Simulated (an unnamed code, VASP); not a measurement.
# GeSbTe3: VASP beside the unnamed code

```
CELL_PARAMETERS angstrom
5.92707 0.00000 0.00000
0.00000 5.92707 0.00000
0.00000 0.00000 5.45665
ATOMIC_POSITIONS crystal
Ge 0.50000 0.50000 0.50000
Sb 0.00000 0.00000 0.50000
Te 0.00000 0.50000 0.50000
Te 0.50000 0.00000 0.50000
Te 0.50000 0.50000 0.00000
```

Alike in both runs: functional PBE; k mesh 4 × 4 × 4; occupations gaussian, width 0.1 eV; no spin polarisation.

The unnamed code relaxed the structure, and its values are those at the end. VASP's run is a single point on that final structure, the one shown.

|  | VASP | unnamed code |
| --- | --- | --- |
| version | VASP 6.6.1 | unnamed code |
| potentials or method | VASP PAW PBE potentials, release 64 (Ge_d, Sb, Te) | scalar-relativistic, plane waves, PAW |
| plane-wave cutoff (eV) | 520 | 420 |
| valence electrons in the cell | 37 | 77 |

```csv
,VASP,unnamed code,unnamed code less VASP
gap on the k mesh at the Fermi level (eV),none,none,-
pressure (GPa),-0.1,0.0,+0.03
```

A gap of «none» marks a metal or a gap that the smearing closes. VASP's potentials hold 37 valence electrons a cell and the unnamed code's 77, so a difference there can come from the potentials and not from the codes.

Neither program's run includes spin-orbit coupling.

Cost of the runs:

- unnamed code: 117 s of wall time on 1 thread of an Intel Xeon Platinum 8259CL (Skylake/Cascade Lake), started by `dft run input.yaml --threads 1 --pin off --max-ram 2560MiB --backend cpu --events-out ev --progress --plain --runs-dir out`.

Each time is that of a single run on a shared host, so it is rough. The unnamed code's time covers its whole relaxation, of 12 steps. The unnamed code was a development build. These times show the scale of the cost.
